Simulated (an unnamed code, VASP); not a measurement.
One calculation of W2AuN3, two programs

```
W Au N
1.0
     3.59378    0.00000    0.00000
    -1.79689    3.11230    0.00000
     0.00000    0.00000    6.54088
W Au N
2 1 3
Direct
  0.33333 0.66667 0.37169
  0.66667 0.33333 0.62831
  0.00000 0.00000 0.00000
  0.00000 0.00000 0.50000
  0.66667 0.33333 0.30148
  0.33333 0.66667 0.69852
```

Change from the starting cell: species swapped into the Li3LaSb2 type (P-3m1, No. 164).

Alike in both runs: functional PBE; k mesh 3 × 3 × 2; occupations gaussian, width 0.15 eV; no spin polarisation.

The unnamed code relaxed the structure, and its values are those at the end. VASP's run is a single point on that final structure, the one shown.

|  | VASP | unnamed code |
| --- | --- | --- |
| version | VASP 6.6.1 | unnamed code |
| potentials or method | VASP PAW PBE potentials, release 64 (W_sv, Au, N) | scalar-relativistic, plane waves, PAW |
| plane-wave cutoff (eV) | 520 | 420 |
| valence electrons in the cell | 54 | 62 |

The unnamed code gave:

* gap on the k mesh at the Fermi level (eV): none
* pressure (GPa): -0.2
* rms of the force components (eV/Å): 0.023

Question: Estimate VASP's values.

Answer: gap on the k mesh at the Fermi level (eV): none; pressure (GPa): 0.9; rms of the force components (eV/Å): 0.030.

A gap of «none» marks a metal or a gap that the smearing closes. VASP's potentials hold 54 valence electrons a cell and the unnamed code's 62, so a difference there can come from the potentials and not from the codes.

The k mesh is coarse, so the values compare programs but aren't converged. Spin-orbit coupling is off throughout.

Time and hardware:

|  | unnamed code | VASP |
| --- | --- | --- |
| wall time | 17 s | not given |
| run on | 1 thread | 1 core |
| processor | Arm Neoverse V1 | AMD EPYC 9R45 (Zen 5) |
| launch command | `dft run input.yaml --threads 1 --pin off --max-ram 2560MiB --backend cpu --events-out ev --progress --plain --runs-dir out` | `mpirun -np 1 vasp_std > vasp.out` |

Each run was timed once on a shared host, so it is rough. The unnamed code's time covers its whole relaxation, of 9 steps. The unnamed code was a development build. These times show the scale of the cost.
